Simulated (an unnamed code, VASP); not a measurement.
## One calculation of InPd, two programs

```
In Pd
1.0
     3.30526    0.00000    0.00000
     0.00000    3.30526    0.00000
     0.00000    0.00000    3.30526
In Pd
1 1
Cartesian
  -0.0356 0.0000 0.0000
  1.6910 1.6526 1.6526
```

Change from the starting cell: mode 4 frozen in at -0.038 Å, strain +e along z and -e/2 along x and y +0.0000.

Alike in both runs: task single point; functional PBE; k mesh 14 × 14 × 14; occupations gaussian, width 0.15 eV; no spin polarisation.

|  | VASP | unnamed code |
| --- | --- | --- |
| version | VASP 6.6.1 | unnamed code |
| potentials or method | VASP PAW PBE potentials, release 64 (In_d, Pd) | scalar-relativistic, plane waves, PAW |
| plane-wave cutoff (eV) | 520 | 420 |
| valence electrons in the cell | 23 | 31 |

The unnamed code gave:

| Quantity | Value |
| --- | --- |
| gap on the k mesh at the Fermi level (eV) | none |
| pressure (GPa) | 0.2 |
| traceless stress, the component that is largest in VASP (GPa) | -0.13 |
| rms of the force components (eV/Å) | 0.149 |

Estimate VASP's values.

gap on the k mesh at the Fermi level (eV): none; pressure (GPa): 0.3; traceless stress, the component that is largest in VASP (GPa): -0.13; rms of the force components (eV/Å): 0.152.

Atom by atom the forces differ by 0.003 eV/Å (rms over components). A gap of «none» marks a metal or a gap that the smearing closes. With one functional, cell and mesh, what is left measures potentials, basis and numerics. VASP's potentials hold 23 valence electrons a cell and the unnamed code's 31, so a difference there can come from the potentials and not from the codes.

Run times:

|  | VASP | unnamed code |
| --- | --- | --- |
| wall time | not given | 8.1 s |
| run on | 1 core | 1 thread |
| processor | Intel Xeon 6975P-C (Granite Rapids) | Intel Xeon 6975P-C (Granite Rapids) |
| launch command | `mpirun -np 1 vasp_std > vasp.out` | `dft run input.yaml --threads 1 --pin off --max-ram 2048MiB --backend cpu --events-out ev --progress --plain --runs-dir out` |

Each run was timed once on a shared host, so it is rough. A run may also have computed things that aren't shown. The unnamed code was a development build.
